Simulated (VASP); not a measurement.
Cr, 2 atoms in the cell. The structure is cubic, space group Im-3m (No. 229). The conventional cell has a = 2.815 Å, b = 2.815 Å, c = 2.815 Å, α = 90.00°, β = 90.00°, γ = 90.00°. Cr (site symmetry m-3m) has 14 Cr at 2.44 to 2.81 Å within 3.2 Å. 

| Quantity | Value |
| --- | --- |
| Program | VASP 6.6.1 |
| Task | single point |
| Functional | PBE |
| Potentials or basis | VASP PAW PBE potentials, release 64 (Cr_pv) |
| Cutoff | 500 eV |
| k mesh | 9 × 9 × 9 |
| Occupations | fermi-dirac, width 0.05 eV |
| Spin | collinear spin, antiferromagnetic start |
| Starting moments | [1.5, -1.5] μB |
| Dipole correction | no |
| Further INCAR settings | ALGO = Normal; EDIFF = 1e-06; NBANDS = 23 |

Potentials or basis: VASP PAW PBE potentials, release 64 (Cr_pv).

The run is started by

```console
$ cat potpaw_PBE.64/Cr_pv/POTCAR > POTCAR
$ mpirun -np 1 vasp_std > vasp.out
```

Hardware: 1 thread of Intel Xeon 8481C, with other jobs on the host.

Question: Estimate the wall time of this run.

Answer: Wall time 24 s on 1 thread of Intel Xeon 8481C (shared host), peak memory 0.16 GiB. Counts: scf iterations 16, k points 35.
